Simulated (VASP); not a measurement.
Write the native input for VASP 6.6.1 that does the following.

```
Task                   : single point
Functional             : PBE
Potentials or basis    : VASP PAW PBE potentials, release 64 (Fe)
Cutoff                 : 600 eV
k mesh                 : 16 × 16 × 16
Occupations            : gaussian, width 0.05 eV
Spin                   : no spin polarisation
Dipole correction      : no
Further INCAR settings : ALGO = Normal; EDIFF = 1e-06; NBANDS = 10
```

The structure of Fe lies in POSCAR:

```
Fe
1.0
   -1.4350019627      1.4350019627      1.4350019627
    1.4350019627     -1.4350019627      1.4350019627
    1.4350019627      1.4350019627     -1.4350019627
Fe
1
Direct
    0.0000000000      0.0000000000      0.0000000000
```

One way to write it, as run:

INCAR

```
SYSTEM = Fe
PREC = Accurate
ENCUT = 600
EDIFF = 1E-6
ISMEAR = 0
SIGMA = 0.05
LREAL = .FALSE.
LASPH = .TRUE.
NELM = 120
ALGO = Normal
ISIF = 2
LWAVE = .FALSE.
LCHARG = .FALSE.
GGA = PE
NBANDS = 10
GGA_COMPAT = .FALSE.
```

KPOINTS

```
regular mesh
0
G
  16 16 16
  0 0 0
```

Potentials or basis: VASP PAW PBE potentials, release 64 (Fe).

The run is started by

```console
$ cat potpaw_PBE.64/Fe/POTCAR > POTCAR
$ mpirun -np 1 vasp_std > vasp.out
```

Results of the run:

* Pressure: -24.6 GPa
* Band gap on the k mesh: zero (bands 4 and 5 overlap by 1.68 eV)

Caveat: the cell stands under tension; the run has no spin polarisation.

Wall time 16 s on 1 thread of Intel Xeon 8481C, with other jobs on the host, peak memory 0.14 GiB.
